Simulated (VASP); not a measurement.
Wanted: the native input for a VASP 6.6.1 run.

| Quantity | Value |
| --- | --- |
| Task | single point |
| Functional | PBE |
| Potentials or basis | VASP PAW PBE potentials, release 64 (Fe) |
| Cutoff | 520 eV |
| k mesh | 18 × 18 × 18 |
| Occupations | methfessel-paxton, width 0.1 eV |
| Spin | collinear spin, ferromagnetic start |
| Starting moments | [2.4, 2.4] μB |
| Dipole correction | no |
| Further INCAR settings | ALGO = Normal; EDIFF = 1e-06; NBANDS = 19 |

The structure of Fe lies in POSCAR:

```
Fe
1.0
    2.8170630884      0.0000000000      0.0000000000
    0.0000000000      2.8170630884      0.0000000000
    0.0000000000      0.0000000000      2.8467908898
Fe
2
Direct
    0.0000000000      0.0000000000      0.0000000000
    0.5000000000      0.5000000000      0.5000000000
```

One way to write it, as run:

INCAR

```
SYSTEM = Fe
ALGO = Normal
EDIFF = 1E-6
ENCUT = 520
GGA = PE
ISIF = 2
ISMEAR = 1
ISPIN = 2
LASPH = .True.
LCHARG = .False.
LMAXMIX = 4
LORBIT = 11
LREAL = .False.
LWAVE = .False.
MAGMOM = 2.4 2.4
NBANDS = 19
NELM = 150
PREC = Accurate
SIGMA = 0.1
```

KPOINTS

```
k-points
0
Gamma
  18 18 18
  0 0 0
```

Potentials or basis: VASP PAW PBE potentials, release 64 (Fe).

Run with:

```bash
$ cat potpaw_PBE.64/Fe/POTCAR > POTCAR
$ mpirun -np 1 vasp_std > vasp.out
```

It gave:

```
Pressure                                              : 0.9 GPa
Net moment                                            : 4.36 μB per cell
Site moments                                          : Fe +2.18 μB
Valence electrons inside the program's atomic spheres : Fe 7.28
```

Run time: 9.4 min on 1 thread of AMD EPYC (Zen 3) (shared host), peak memory 0.39 GiB.
